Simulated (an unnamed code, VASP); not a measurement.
One calculation of Fe3Co, two programs

File POSCAR:

```
Fe3Co
1.0
    4.0235794450      0.0000000000      0.0000000000
    0.0000000000      4.0235794450      0.0000000000
    0.0000000000      0.0000000000      2.8277051700
Fe Co
3 1
Direct
    0.5000000000      0.5000000000      0.0000000000
    0.5000000000      0.0000000000      0.5000000000
    0.0000000000      0.5000000000      0.5000000000
    0.0000000000      0.0000000000      0.0000000000
```

Contents of INCAR.step1:

```
SYSTEM = Fe3Co
PREC = Accurate
ENCUT = 520
ISMEAR = 0
SIGMA = 0.1
LREAL = .False.
LASPH = .True.
NELM = 150
ISPIN = 2
MAGMOM = 2.96 3.16 3.16 2.11
LMAXMIX = 4
NBANDS = 28
GGA = PE
ALGO = Normal
EDIFF = 1E-4
LWAVE = .True.
LCHARG = .False.
```

File INCAR.step2:

```
SYSTEM = Fe3Co
PREC = Accurate
ENCUT = 520
EDIFF = 1E-6
ISMEAR = 0
SIGMA = 0.1
LREAL = .False.
LASPH = .True.
NELM = 150
ALGO = Normal
ISIF = 2
LWAVE = .False.
LCHARG = .False.
ISPIN = 2
MAGMOM = 2.96 3.16 3.16 2.11
LORBIT = 11
LMAXMIX = 4
METAGGA = R2SCAN
LMIXTAU = .True.
NBANDS = 28
ISTART = 1
```

The input KPOINTS:

```
Automatic mesh
0
Gamma
  1 1 1
  0 0 0
```

Input for the unnamed code:

```yaml
crystal:
  lattice:
    - [4.023579445, 0.0, 0.0]
    - [0.0, 4.023579445, 0.0]
    - [0.0, 0.0, 2.82770517]
  atoms:
    - { symbol: Fe, position: [0.5, 0.5, 0.0], spin: 2.96 }
    - { symbol: Fe, position: [0.5, 0.0, 0.5], spin: 3.16 }
    - { symbol: Fe, position: [0.0, 0.5, 0.5], spin: 3.16 }
    - { symbol: Co, position: [0.0, 0.0, 0.0], spin: 2.11 }
basis:
  ecutwfc: 500
kpoints:
  mp_grid: { grid: [1, 1, 1] }
hamiltonian:
  xc: r2scan
scf:
  occupations: { method: gaussian, width: 0.1 }
output:
  forces: true
  stress: true
  eigenvalues: true
  populations: true
magnetization:
  spin_polarized: true
```

Alike in both runs: task single point; functional r2SCAN; k mesh 1 × 1 × 1; occupations gaussian, width 0.1 eV; collinear spin.

```csv
,VASP,unnamed code
version,VASP 6.6.1,unnamed code
potentials or method,"VASP PAW PBE potentials, release 64 (Fe, Co)","scalar-relativistic, plane waves, PAW"
plane-wave cutoff (eV),520,500
valence electrons in the cell,33,65
```

|  | VASP | unnamed code | unnamed code less VASP |
| --- | --- | --- | --- |
| gap on the k mesh at the Fermi level (eV) | 0.80 | 0.29 | -0.508 |
| least direct gap on the mesh (eV) | 0.80 | 0.29 | -0.508 |
| pressure (GPa) | 6.4 | 20.3 | +13.90 |
| traceless stress, the component that is largest in VASP (GPa) | -14.79 | -68.84 | -54.047 |
| net moment per atom (μB) | 3.25 | 3.25 | 0.000 |
| size of the moment on the site where the two differ most (μB) | 3.25 | 3.52 | +0.269 |

VASP's potentials were made for PBE, not for r2SCAN. Site moments also hang on the region over which each program counts them. VASP's potentials hold 33 valence electrons a cell and the unnamed code's 65, so a difference there can come from the potentials and not from the codes. The unnamed code's warnings: stability check not made.

The k mesh is coarse, so the values compare programs but aren't converged.

Cost of the runs:

|  | unnamed code | VASP |
| --- | --- | --- |
| wall time | 4.7 s | not given |
| run on | 1 thread | 1 core |
| processor | Intel Xeon 6975P-C (Granite Rapids) | Intel Xeon 8259CL |
| launch command | `dft run input.yaml --threads 1 --pin off --max-ram 2560MiB --backend cpu --events-out ev --progress --plain --runs-dir out` | `mpirun -np 1 vasp_gam > vasp.out` |

Each run was timed once on a host shared with other jobs, which can slow it. A run may also have computed things that aren't shown. The unnamed code was a development build.
